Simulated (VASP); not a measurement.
**HfC: relaxation of shape and atoms at fixed volume with PBEsol**

Crystal: HfC.

```
Hf C
1.0
     3.24914    0.00000    0.00000
    -1.62457    2.81384    0.00000
     0.00000    0.00000    2.91708
Hf C
1 1
Cartesian
  0.0000 0.0000 0.0000
  1.6246 0.9379 1.4585
```

```
Program                : VASP 6.6.1
Task                   : relaxation of shape and atoms at fixed volume
Functional             : PBEsol
Potentials or basis    : VASP PAW PBE potentials, release 64 (Hf_pv, C)
Cutoff                 : 600 eV
k mesh                 : 12 × 12 × 10
Occupations            : gaussian, width 0.05 eV
Spin                   : no spin polarisation
Dipole correction      : no
Further INCAR settings : ALGO = Normal; EDIFF = 1e-06; IBRION = 2; EDIFFG = -0.01; NSW = 60; ISIF = 4
```

The energy gained by relaxing is 0.2 meV/atom and the ionic steps are 3. The pressure after relaxing is -8.4 GPa and the band gap on the k mesh is 0.06 eV (least direct gap 0.14 eV).

The path:
```
step  energy change (eV)  largest force (eV/Å)  pressure (GPa)  volume (Å³)
   1              0.0000                0.0000           -8.48        26.67
   2             -0.0002                0.0000           -8.30        26.67
   3             -0.0003                0.0000           -8.36        26.67
```

Final structure:
```
CELL_PARAMETERS angstrom
3.25335 0.00000 0.00000
-1.62668 2.81749 0.00000
0.00000 0.00000 2.90953
ATOMIC_POSITIONS crystal
Hf 0.00000 0.00000 0.00000
C 0.66667 0.33333 0.50000
```

Levels at points of the mesh, in eV from the valence-band top:
```csv
k point,band 4,band 5,band 6,band 7,band 8,band 9,band 10,band 11
"(0.00, 0.00, 0.00)",-11.76,-1.52,-1.52,-1.09,1.77,4.80,6.25,6.25
"(0.50, 0.00, 0.00)",-9.27,-4.79,-0.80,-0.33,0.32,5.54,5.70,6.24
"(0.00, 0.00, 0.50)",-8.32,-5.95,-0.39,-0.39,2.16,2.16,5.30,5.30
"(0.50, 0.00, 0.50)",-8.99,-3.84,-2.22,-2.22,1.72,6.42,7.00,7.82
```

Run time: 53 s on 1 thread of Intel(R) Xeon(R) Platinum 8259CL CPU @ 2.50GHz (Skylake/Cascade Lake), on a shared host, peak memory 0.18 GiB.

Caveat: the PAW data sets were made with another functional, which shifts forces and pressure a little; spin-orbit coupling is left out, which moves the levels of the heavy elements. A k mesh can miss the band edges.
